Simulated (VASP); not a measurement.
Input of a VASP 6.6.1 run:

Contents of INCAR:

```
  ALGO = Fast
  EDIFF = 1E-7
  ENCUT = 520
  GGA = PE
  ISIF = 2
  ISMEAR = 0
  LASPH = T
  LCHARG = F
  LREAL = F
  LWAVE = F
  NBANDS = 66
  NELM = 100
  PREC = Accurate
  SIGMA = 0.1
```

The input KPOINTS:

```
k-points
0
Gamma
  12 12 2
```

Contents of POSCAR:

```
CdHg2Te3
1.0
    4.6912176983      0.0000000289      0.0000000000
   -2.3456088742      4.0627136870      0.0000000000
    0.0000000000      0.0000000000     23.0799946000
Cd Hg Te
2 4 6
Direct
    0.3333333333      0.6666666667      0.9998310000
    0.6666666667      0.3333333333      0.4998310000
    0.3333333333      0.6666666667      0.3335800000
    0.3333333333      0.6666666667      0.6665590000
    0.6666666667      0.3333333333      0.1665590000
    0.6666666667      0.3333333333      0.8335800000
    0.3333333333      0.6666666667      0.1246150000
    0.3333333333      0.6666666667      0.4588150000
    0.3333333333      0.6666666667      0.7915990000
    0.6666666667      0.3333333333      0.2915990000
    0.6666666667      0.3333333333      0.6246150000
    0.6666666667      0.3333333333      0.9588150000
```

Potentials or basis: VASP PAW PBE potentials, release 64 (Cd, Hg, Te).

Command:

```sh
$ cat potpaw_PBE.64/Cd/POTCAR potpaw_PBE.64/Hg/POTCAR potpaw_PBE.64/Te/POTCAR > POTCAR
$ mpirun -np 1 vasp_std > vasp.out
```

Problem. Predict the largest force.

Solution. 0.004 eV/Å.

Problem. What does it give for the band gap on the k mesh?

Solution. Zero (filled and empty bands touch).

Problem. Predict the pressure.

Solution. 0.1 GPa.

Forces on the atoms (eV/Å):
```
Cd   0.000  0.000  0.000
Cd   0.000  0.000  0.000
Hg   0.000  0.000  0.002
Hg   0.000  0.000  0.001
Hg   0.000  0.000  0.001
Hg   0.000  0.000  0.002
Te   0.000  0.000  0.003
Te   0.000  0.000 -0.004
Te   0.000  0.000  0.000
Te   0.000  0.000  0.000
Te   0.000  0.000  0.003
Te   0.000  0.000 -0.004
```

Caveat: semilocal functionals underestimate gaps, and a narrow one can read as zero; spin-orbit coupling is left out, which moves the levels of the heavy elements.

The PBE single point behind this (12 atoms in its input) needed 32 min of wall time on one MPI rank of virtual AMD Turin. The host was shared with other jobs, which can slow a run.
